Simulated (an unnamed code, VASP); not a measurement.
## ZnS2: VASP beside the unnamed code

INCAR

```
  ALGO = Normal
  EDIFF = 1E-6
  ENCUT = 500
  GGA = PE
  GGA_COMPAT = F
  ISIF = 2
  ISMEAR = 0
  LASPH = T
  LCHARG = T
  LELF = T
  LREAL = F
  LVHAR = T
  LWAVE = F
  NBANDS = 19
  NELM = 120
  PREC = Accurate
  SIGMA = 0.1
```

KPOINTS

```
k-points
0
Gamma
  14 14 14
```

POSCAR

```
ZnS2
1.0
   -2.3503307507      2.3503307507      2.4876866714
    2.3503307507     -2.3503307507      2.4876866714
    2.3503307507      2.3503307507     -2.4876866714
Zn S
1 2
Direct
    0.5000000000      0.5000000000      0.0000000000
    0.2500000000      0.7500000000      0.5000000000
    0.7500000000      0.2500000000      0.5000000000
```

Input for the unnamed code:

```yaml
crystal:
  lattice:
    - [-2.3503307507, 2.3503307507, 2.4876866714]
    - [2.3503307507, -2.3503307507, 2.4876866714]
    - [2.3503307507, 2.3503307507, -2.4876866714]
  atoms:
    - { symbol: Zn, position: [0.5, 0.5, 0.0] }
    - { symbol: S, position: [0.25, 0.75, 0.5] }
    - { symbol: S, position: [0.75, 0.25, 0.5] }
basis:
  ecutwfc: 420
kpoints:
  mp_grid: { grid: [14, 14, 14] }
  band_path:
    path:
      - [[0.0, 0.0, 0.0], [0.0, 0.0, 0.5], [0.25, 0.25, 0.25], [0.0, 0.5, 0.0], [0.0, 0.0, 0.0], [0.5, 0.5, -0.5], [0.473155, 0.526845, -0.473155]]
      - [[-0.473155, 0.473155, 0.473155], [0.0, 0.0, 0.0]]
      - [[0.0, 0.0, 0.5], [-0.44630999, 0.44630999, 0.5]]
      - [[0.5, 0.5, -0.44630999], [0.5, 0.5, -0.5]]
    npoints: 14
hamiltonian:
  xc: pbe
scf:
  occupations: { method: gaussian, width: 0.1 }
  n_extra_bands: 7
output:
  forces: true
  stress: true
  eigenvalues: true
  populations: true
  dos: { projected: true, de: 0.02, nscf_kmesh: { grid: [17, 17, 17] } }
  bader: true
  write_density: true
  write_potential: true
  elf: true
  volumetric_format: npy
```

Alike in both runs: task single point; functional PBE; k mesh 14 × 14 × 14; occupations gaussian, width 0.1 eV; no spin polarisation.

```csv
,VASP,unnamed code
version,VASP 6.6.1,unnamed code
potentials or method,"VASP PAW PBE potentials, release 64 (Zn, S)","scalar-relativistic, plane waves, PAW"
plane-wave cutoff (eV),500,420
valence electrons in the cell,24,24
```

|  | VASP | unnamed code | unnamed code less VASP |
| --- | --- | --- | --- |
| gap on the k mesh at the Fermi level (eV) | none | none | - |
| pressure (GPa) | 0.0 | 0.0 | -0.01 |
| traceless stress, the component that is largest in VASP (GPa) | -0.10 | -0.02 | +0.073 |

A gap of «none» marks a metal or a gap that the smearing closes. The functional is the same, so the differences come from potentials, cutoffs and numerics.

Run times:

- unnamed code: 50 s of wall time on 1 thread of an Arm Neoverse V1, started by `dft run input.yaml --threads 1 --pin off --max-ram 2560MiB --backend cpu --events-out ev --progress --plain --runs-dir out`.

Each time is that of a single run on a host shared with other jobs, which can slow it. A run may also have computed things that aren't shown. The unnamed code was a development build. These times show the scale of the cost.
